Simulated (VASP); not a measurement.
# Nb (Im-3m) in VASP: single point with revPBE+U

Aim: the single point of Nb with revPBE+U.

Everything below comes from runs of VASP 6.6.1. Logs are shortened: lines on timing, memory, paths and dates and some standing lists are left out, and cuts for length are marked.

## Step 1: The cell of the first run

It takes space group Im-3m (No. 229, cubic). The conventional cell has a = 3.328 Å, b = 3.328 Å, c = 3.328 Å, α = 90.00°, β = 90.00°, γ = 90.00°. Nb (site symmetry m-3m) has 14 Nb at 2.88 to 3.33 Å within 3.8 Å.

## Step 2: Single point, revPBE+U, collinear spin

INCAR reads:

```
PREC     = Accurate       # precision mode
ENCUT    = 500            # plane-wave cutoff, eV
EDIFF    = 1E-6           # SCF threshold, eV
ISMEAR   = -1             # smearing method
SIGMA    = 0.05           # smearing width, eV
LREAL    = False          # projectors in reciprocal space
LASPH    = True           # aspherical terms in the spheres
NELM     = 200            # most SCF steps
ALGO     = Normal         # electronic algorithm
ISIF     = 2              # what is computed and relaxed
LWAVE    = False          # write WAVECAR
LCHARG   = False          # write CHGCAR
ISPIN    = 2              # spin polarisation
MAGMOM   = 0.5            # initial moments
LORBIT   = 11             # projections on sites
LMAXMIX  = 4              # l up to which the mixer works
LDAU     = True           # DFT+U
LDAUTYPE = 2            
LDAUL    = 2              # shell
LDAUU    = 6              # U, eV
LDAUJ    = 0            
LDAUPRINT= 1            
GGA      = RE             # functional
NBANDS   = 16             # bands
GGA_COMPAT= False
```

KPOINTS reads:

```
Automatic mesh
0
Gamma
  16 16 16
```

POSCAR reads:

```
Nb
1.0
   -1.6639500000      1.6639500000      1.6639500000
    1.6639500000     -1.6639500000      1.6639500000
    1.6639500000      1.6639500000     -1.6639500000
Nb
1
Direct
    0.0000000000      0.0000000000      0.0000000000
```

Potentials or basis: VASP PAW PBE potentials, release 64 (Nb_sv).

Run with:

```bash
$ cat potpaw_PBE.64/Nb_sv/POTCAR > POTCAR
$ mpirun -np 1 vasp_std > vasp.out
```

OUTCAR:

```text
PREC = Accurate
   ENCUT = 500
   EDIFF = 1E-6
   ISMEAR = -1
   LREAL = False
   LASPH = True
   NELM = 200
   ISIF = 2
   ISPIN = 2
   LORBIT = 11
   GGA = RE

 ion  position               nearest neighbor table
   1  0.000  0.000  0.000-

  LATTYP: Found a body centered cubic cell.
 ALAT       =     3.3279000000

  Lattice vectors:

 A1 = (  -1.6639500000,   1.6639500000,   1.6639500000)
 A2 = (   1.6639500000,  -1.6639500000,   1.6639500000)
 A3 = (   1.6639500000,   1.6639500000,  -1.6639500000)

Analysis of symmetry for initial positions (statically):
=====================================================================
 Subroutine PRICEL returns:
 Original cell was already a primitive cell.

 Routine SETGRP: Setting up the symmetry group for a
 body centered cubic supercell.

 Subroutine GETGRP returns: Found 48 space group operations
 (whereof 48 operations were pure point group operations)
 out of a pool of 48 trial point group operations.

The static configuration has the point symmetry O_h .

Analysis of symmetry for dynamics (positions and initial velocities):
=====================================================================
 Subroutine PRICEL returns:
 Original cell was already a primitive cell.

 Routine SETGRP: Setting up the symmetry group for a
 body centered cubic supercell.

 Subroutine GETGRP returns: Found 48 space group operations
 (whereof 48 operations were pure point group operations)
 out of a pool of 48 trial point group operations.

The dynamic configuration has the point symmetry O_h .

Analysis of structural, dynamic, and magnetic symmetry:
=====================================================================
 Subroutine PRICEL returns:
 Original cell was already a primitive cell.

 Routine SETGRP: Setting up the symmetry group for a
 body centered cubic supercell.

 Subroutine GETGRP returns: Found 48 space group operations
[... 150 lines left out ...]
 -0.0000  0.2593  0.0000 -0.0000 -0.0000
 -0.0000  0.0000  0.1569  0.0000 -0.0000
 -0.0000 -0.0000  0.0000  0.2593  0.0000
  0.0000 -0.0000 -0.0000  0.0000  0.1569

spin component  2

  0.2124 -0.0000  0.0000 -0.0000  0.0000
 -0.0000  0.2124  0.0000 -0.0000  0.0000
  0.0000  0.0000  0.1557  0.0000  0.0000
 -0.0000 -0.0000  0.0000  0.2124 -0.0000
  0.0000  0.0000  0.0000 -0.0000  0.1557

 occupancies and eigenvectors

  o =  0.1557  v =  0.0000  0.0000  0.0000  0.0000  0.0000  0.0000  0.0000 -0.2505  0.0000 -0.9681      0.0000  0.0000  0.0000  0.0000  0.0000  0.0000  0.0000  0.0000  0.0000  0.0000
  o =  0.1557  v =  0.0000  0.0000  0.0000  0.0000  0.0000  0.0000  0.0000 -0.9681  0.0000  0.2505      0.0000  0.0000  0.0000  0.0000  0.0000  0.0000  0.0000  0.0000  0.0000  0.0000
  o =  0.1569  v =  0.0000  0.0000  0.8608 -0.0000  0.5089  0.0000  0.0000  0.0000  0.0000  0.0000      0.0000  0.0000  0.0000  0.0000  0.0000  0.0000  0.0000  0.0000  0.0000  0.0000
  o =  0.1569  v =  0.0000 -0.0000 -0.5089  0.0000  0.8608  0.0000  0.0000  0.0000  0.0000  0.0000      0.0000  0.0000  0.0000  0.0000  0.0000  0.0000  0.0000  0.0000  0.0000  0.0000
  o =  0.2124  v =  0.0000  0.0000  0.0000  0.0000  0.0000  0.0000 -0.6581 -0.0000 -0.7529 -0.0000      0.0000  0.0000  0.0000  0.0000  0.0000  0.0000  0.0000  0.0000  0.0000  0.0000
  o =  0.2124  v =  0.0000  0.0000  0.0000  0.0000  0.0000  1.0000  0.0000  0.0000  0.0000  0.0000      0.0000  0.0000  0.0000  0.0000  0.0000  0.0000  0.0000  0.0000  0.0000  0.0000
  o =  0.2124  v =  0.0000  0.0000  0.0000  0.0000  0.0000  0.0000 -0.7529  0.0000  0.6581  0.0000      0.0000  0.0000  0.0000  0.0000  0.0000  0.0000  0.0000  0.0000  0.0000  0.0000
  o =  0.2593  v =  0.0000 -0.8116  0.0000 -0.5842 -0.0000  0.0000  0.0000  0.0000  0.0000  0.0000      0.0000  0.0000  0.0000  0.0000  0.0000  0.0000  0.0000  0.0000  0.0000  0.0000
  o =  0.2593  v =  1.0000  0.0000  0.0000  0.0000  0.0000  0.0000  0.0000  0.0000  0.0000  0.0000      0.0000  0.0000  0.0000  0.0000  0.0000  0.0000  0.0000  0.0000  0.0000  0.0000
  o =  0.2593  v =  0.0000 -0.5842  0.0000  0.8116 -0.0000  0.0000  0.0000  0.0000  0.0000  0.0000      0.0000  0.0000  0.0000  0.0000  0.0000  0.0000  0.0000  0.0000  0.0000  0.0000

 number of electron      12.9999999 magnetization       0.2345045

 Free energy of the ion-electron system (eV)
  ---------------------------------------------------
  ext. energy  EPLUGINS =         0.00000000
  ---------------------------------------------------
  free energy    TOTEN  =        -4.59758770 eV

  energy without entropy =       -4.58476553  energy(sigma->0) =       -4.59117662

 E-fermi :  11.6219     XC(G=0): -12.4038

 val. band max:       11.6154207320   @ k =   0.3125   0.1250   0.0000
 cond. band min:      11.6296272347   @ k =   0.1250   0.1250   0.0000
 fundamental gap:      0.0142065026
 Fermi energy:        11.6218889590

 spin component 1

 k-point     1 :       0.0000    0.0000    0.0000
  band No.  band energies     occupation
      1     -44.0313      1.00000
      2     -19.3334      1.00000
      3     -19.3334      1.00000
      4     -19.3334      1.00000
      5       4.8472      1.00000
      6      12.0547      0.00017
[... 895 lines left out ...]
      5       8.6697      1.00000
      6      10.6144      1.00000
[... 8 lines left out ...]
     15      34.0206      0.00000
     16      36.8430      0.00000

 [... further k-points ...]
[... 5 lines left out ...]
  --------------------------------------------------------------------------------------
  -------------------------------------------------------------------------------------
  Total        1.8820190      1.8820190      1.8820190     -0.0000000      0.0000000      0.0000000
  in kB      163.6265518    163.6265518    163.6265518     -0.0000000      0.0000000      0.0000000
  external PRESSURE =     163.6265518 kB  Pullay stress =       0.0000000 kB

 VOLUME and BASIS-vectors are now :
 -----------------------------------------------------------------------------
  energy-cutoff  :      500.00
  volume of cell :       18.43
      direct lattice vectors                 reciprocal lattice vectors
    -1.663950000  1.663950000  1.663950000     0.000000000  0.300489798  0.300489798
     1.663950000 -1.663950000  1.663950000     0.300489798  0.000000000  0.300489798
     1.663950000  1.663950000 -1.663950000     0.300489798  0.300489798  0.000000000

 POSITION                                       TOTAL-FORCE (eV/Angst)
 -----------------------------------------------------------------------------------
      0.00000      0.00000      0.00000         0.000000     -0.000000      0.000000
 -----------------------------------------------------------------------------------
    total drift:                                0.000000      0.000000     -0.000000

  FREE ENERGIE OF THE ION-ELECTRON SYSTEM (eV)
  ---------------------------------------------------
  free  energy   TOTEN  =        -4.5975877022 eV

  energy  without entropy=       -4.5847655339  energy(sigma->0) =       -4.59117662

 total charge

# of ion       s       p       d       tot
------------------------------------------
    1        2.244   6.040   2.021  10.306

 magnetization (x)

# of ion       s       p       d       tot
------------------------------------------
    1        0.002   0.011   0.142   0.154
```

stdout:

```text
POSCAR found type information on POSCAR Nb
 POSCAR found :  1 types and       1 ions
 scaLAPACK will be used
 -----------------------------------------------------------------------------
|                                                                             |
|                                                                             |
|     You enforced a specific xc type in the INCAR file but a different       |
|     I HOPE YOU KNOW WHAT YOU ARE DOING!                                     |
|                                                                             |
 -----------------------------------------------------------------------------

 LDA part: xc-table for (Slater+PW92), standard interpolation
 POSCAR, INCAR and KPOINTS ok, starting setup
 FFT: planning ... GRIDC
 FFT: planning ... GRID_SOFT
 FFT: planning ... GRID
 WAVECAR not read
 entering main loop
```

Run time: 78 s. Hardware: 1 thread of Intel Xeon 8481C, shared host; peak memory 0.19 GiB.

Results:

```yaml
Free_energy: -4.5976 eV
Pressure: 16.4 GPa
Net_moment: 0.23 μB per cell
Site_moments: Nb +0.15 μB
Valence_electrons_inside_the_program's_atomic_spheres: Nb 10.31
```

Eigenvalues of the final occupation matrices:
```csv
site,spin,trace,eigenvalues
site 1 d,1,1.09,0.16 0.16 0.26 0.26 0.26
site 1 d,2,0.95,0.16 0.16 0.21 0.21 0.21
```

Caveat: the cell stands under pressure; a moment this small can come from the mesh or the smearing; the PAW data sets were made with another functional, which shifts forces and pressure a little; the U is typed as a test and isn't derived for this compound.
